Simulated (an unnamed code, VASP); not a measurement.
# HfTeSe5: VASP beside the unnamed code

```
Hf Te Se
1.0
     2.86285    1.65286    5.76041
    -2.86285    1.65286    5.76041
     0.00000   -3.30573    5.76041
Hf Te Se
1 1 5
Cartesian
  0.0000 0.0000 0.0000
  0.0000 0.0000 8.6406
  0.0000 1.6529 5.7604
  -1.4314 -0.8264 5.7604
  1.4314 -0.8264 5.7604
  0.0000 0.0000 14.7112
  0.0000 0.0000 2.5701
```

Alike in both runs: functional PBE; k mesh 2 × 2 × 2; occupations gaussian, width 0.15 eV; no spin polarisation.

The unnamed code relaxed the structure, and its values are those at the end. VASP's run is a single point on that final structure, the one shown.

```csv
,VASP,unnamed code
version,VASP 6.6.1,unnamed code
potentials or method,"VASP PAW PBE potentials, release 64 (Hf_pv, Te, Se)","scalar-relativistic, plane waves, PAW"
plane-wave cutoff (eV),500,420
valence electrons in the cell,46,122
```

The unnamed code gave:

- gap on the k mesh at the Fermi level (eV): none
- pressure (GPa): 0.4
- rms of the force components (eV/Å): 0.002

Question: Which values does VASP return?

Answer: gap on the k mesh at the Fermi level (eV): none; pressure (GPa): 0.2; rms of the force components (eV/Å): 0.011.

A gap of «none» marks a metal or a gap that the smearing closes. The functional is the same, so the differences come from potentials, cutoffs and numerics. VASP's potentials hold 46 valence electrons a cell and the unnamed code's 122, so a difference there can come from the potentials and not from the codes.

The k mesh is coarse, so the values compare programs but aren't converged. Spin-orbit coupling is off throughout.

Cost of the runs:

|  | VASP | unnamed code |
| --- | --- | --- |
| wall time | not given | 44 s |
| run on | 1 core | 1 thread |
| processor | Intel Xeon Platinum 8259CL (Skylake/Cascade Lake) | Intel Xeon Platinum 8259CL (Skylake/Cascade Lake) |
| launch command | `mpirun -np 1 vasp_std > vasp.out` | `dft run input.yaml --threads 1 --pin off --max-ram 2560MiB --backend cpu --events-out ev --progress --plain --runs-dir out` |

Each run was timed once on a host shared with other jobs, which can slow it. The unnamed code's time covers its whole relaxation, of 8 steps. The unnamed code was a development build. These times show the scale of the cost.
